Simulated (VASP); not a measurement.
Here is a VASP 6.6.1 calculation.

The input INCAR:

```
PREC     = Accurate       # precision mode
ENCUT    = 400            # plane-wave cutoff, eV
EDIFF    = 1E-6           # SCF threshold, eV
ISMEAR   = 0              # smearing method
SIGMA    = 0.02           # smearing width, eV
LREAL    = False          # projectors in reciprocal space
LASPH    = True           # aspherical terms in the spheres
NELM     = 120            # most SCF steps
ALGO     = Normal         # electronic algorithm
ISIF     = 2              # what is computed and relaxed
LWAVE    = False          # write WAVECAR
LCHARG   = False          # write CHGCAR
LDIPOL   = True         
IDIPOL   = 3            
DIPOL    = 0.5 0.5 0.500
GGA      = PE             # functional
IVDW     = 12             # dispersion correction
NBANDS   = 19             # bands
GGA_COMPAT= False        
NELMDL   = -8
```

File KPOINTS:

```
Automatic mesh
0
Gamma
  6 6 1
```

Contents of POSCAR:

```
SrBrCl
1.0
    4.2396163994      0.0000000000      0.0000000000
   -2.1198081997      3.6716155041      0.0000000000
    0.0000000000      0.0000000000     32.0000000000
Sr Cl Br
1 1 1
Direct
    0.0000000000      0.0000000000      0.5024728698
    0.3333333333      0.6666666667      0.5529103289
    0.3333333333      0.6666666667      0.4446168014
```

Potentials or basis: VASP PAW PBE potentials, release 64 (Sr_sv, Cl, Br).

The run is started by

```bash
$ cat potpaw_PBE.64/Sr_sv/POTCAR potpaw_PBE.64/Cl/POTCAR potpaw_PBE.64/Br/POTCAR > POTCAR
$ mpirun -np 1 vasp_std > vasp.out
```

(1) What does it give for the band gap on the k mesh?

(2) Predict the dispersion energy per atom.

## Answers

(1) 4.68 eV (least direct gap 4.69 eV).

(2) -0.147 eV.

Cost: the PBE+D3(BJ) single point behind this (3 atoms in its input) took 2.7 min of wall time on one MPI rank of Intel Xeon 8259CL. The host was shared with other jobs, which can slow a run.
